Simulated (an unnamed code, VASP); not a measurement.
# Cs2SnI6: VASP beside the unnamed code

POSCAR

```
Cs2SnI6
1.0
    0.0000000000      5.9203882949      5.9203882949
    5.9203882949      0.0000000000      5.9203882949
    5.9203882949      5.9203882949      0.0000000000
Cs Sn I
2 1 6
Direct
    0.2500000000      0.2500000000      0.2500000000
    0.7500000000      0.7500000000      0.7500000000
    0.0000000000      0.0000000000      0.0000000000
    0.2436476537      0.7563523463      0.7563523463
    0.2436476537      0.7563523463      0.2436476537
    0.7563523463      0.2436476537      0.7563523463
    0.7563523463      0.2436476537      0.2436476537
    0.7563523463      0.7563523463      0.2436476537
    0.2436476537      0.2436476537      0.7563523463
```

INCAR.step1

```
PREC = Accurate
ENCUT = 550
ISMEAR = 0
SIGMA = 0.01
LREAL = F
LASPH = T
NELM = 120
NBANDS = 47
GGA = PE
ALGO = Normal
EDIFF = 1E-5
LWAVE = T
LCHARG = F
GGA_COMPAT = F
```

INCAR.step2

```
PREC = Accurate
ENCUT = 550
EDIFF = 1E-6
ISMEAR = 0
SIGMA = 0.01
LREAL = F
LASPH = T
NELM = 120
ALGO = Normal
ISIF = 2
LWAVE = F
LCHARG = T
METAGGA = R2SCAN
LMIXTAU = T
LELF = T
LVHAR = T
NBANDS = 47
ISTART = 1
GGA_COMPAT = F
```

Contents of KPOINTS:

```
Automatic mesh
0
Gamma
  4 4 4
```

Input for the unnamed code:

```yaml
crystal:
  lattice:
    - [0.0, 5.9203882949, 5.9203882949]
    - [5.9203882949, 0.0, 5.9203882949]
    - [5.9203882949, 5.9203882949, 0.0]
  atoms:
    - { symbol: Cs, position: [0.25, 0.25, 0.25] }
    - { symbol: Cs, position: [0.75, 0.75, 0.75] }
    - { symbol: Sn, position: [0.0, 0.0, 0.0] }
    - { symbol: I, position: [0.2436476537, 0.7563523463, 0.7563523463] }
    - { symbol: I, position: [0.2436476537, 0.7563523463, 0.2436476537] }
    - { symbol: I, position: [0.7563523463, 0.2436476537, 0.7563523463] }
    - { symbol: I, position: [0.7563523463, 0.2436476537, 0.2436476537] }
    - { symbol: I, position: [0.7563523463, 0.7563523463, 0.2436476537] }
    - { symbol: I, position: [0.2436476537, 0.2436476537, 0.7563523463] }
kpoints:
  mp_grid: { grid: [4, 4, 4] }
hamiltonian:
  xc: r2scan
scf:
  occupations: { method: fixed }
  n_extra_bands: 6
output:
  forces: true
  stress: true
  eigenvalues: true
```

Alike in both runs: task single point; functional r2SCAN; k mesh 4 × 4 × 4; no spin polarisation.

|  | VASP | unnamed code |
| --- | --- | --- |
| version | VASP 6.6.1 | unnamed code |
| potentials or method | VASP PAW PBE potentials, release 64 (Cs_sv, Sn_d, I) | plane waves, PAW |
| plane-wave cutoff (eV) | 550 | 500 |
| occupations | gaussian, width 0.01 eV | fixed |
| valence electrons in the cell | 74 | 134 |

|  | VASP | unnamed code | unnamed code less VASP |
| --- | --- | --- | --- |
| gap on the k mesh at the Fermi level (eV) | 0.46 | 0.46 | +0.003 |
| pressure (GPa) | 0.0 | 0.0 | 0.00 |

VASP's potentials were made for PBE, not for r2SCAN. VASP's potentials hold 74 valence electrons a cell and the unnamed code's 134, so a difference there can come from the potentials and not from the codes.

Neither program's run includes spin-orbit coupling.

How long it took:

- unnamed code: 18 s of wall time on 2 threads of an Arm Neoverse V2, started by `dft run input.yaml --threads 2 --pin off --max-ram 3686MiB --backend cpu --events-out ev --progress --plain --runs-dir out`.

Each run was timed once on a host shared with other jobs, which can slow it. A time includes anything else that the run computed. The unnamed code was a development build.
